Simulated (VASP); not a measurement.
Write the native input for VASP 6.6.1 that does the following.

| Item | Value |
| --- | --- |
| Task | single point |
| Functional | PBEsol |
| Potentials or basis | VASP PAW PBE potentials, release 64 (V_sv, N) |
| Cutoff | 520 eV |
| k mesh | 12 × 12 × 12 |
| Occupations | methfessel-paxton, width 0.2 eV |
| Spin | no spin polarisation |
| Dipole correction | no |
| Further INCAR settings | ALGO = Normal; EDIFF = 1e-06; NBANDS = 32 |

The structure of VN2 lies in POSCAR:

```
VN2
1.0
   -2.1507500000      2.1507500000      2.4913500000
    2.1507500000     -2.1507500000      2.4913500000
    2.1507500000      2.1507500000     -2.4913500000
V N
2 4
Direct
    0.2500000000      0.2500000000      0.0000000000
    0.7500000000      0.7500000000      0.0000000000
    0.1151000000      0.6151000000      0.7302000000
    0.6151000000      0.8849000000      0.5000000000
    0.8849000000      0.3849000000      0.2698000000
    0.3849000000      0.1151000000      0.5000000000
```

The input as run:

INCAR

```
  ALGO = Normal
  EDIFF = 1E-6
  ENCUT = 520
  GGA = PS
  ISIF = 2
  ISMEAR = 1
  LASPH = True
  LCHARG = False
  LREAL = False
  LWAVE = False
  NBANDS = 32
  NELM = 80
  PREC = Accurate
  SIGMA = 0.2
```

KPOINTS

```
k-points
0
Gamma
  12 12 12
```

Potentials or basis: VASP PAW PBE potentials, release 64 (V_sv, N).

Launch:

```console
$ cat potpaw_PBE.64/V_sv/POTCAR potpaw_PBE.64/N/POTCAR > POTCAR
$ mpirun -np 1 vasp_std > vasp.out
```

It gave:

```json
{
 "Pressure": "-10.9 GPa",
 "Largest force": "0.378 eV/Å",
 "Band gap on the k mesh": "zero (band 23 reaches 11.56 eV, above the bottom of band 24 at 11.20 eV)"
}
```

Caveat: the PAW data sets were made with another functional, which shifts forces and pressure a little; the run has no spin polarisation.

Run time: 120 s on 1 thread of Intel(R) Xeon(R) 6975P-C (Granite Rapids), on a shared host, peak memory 0.3 GiB.
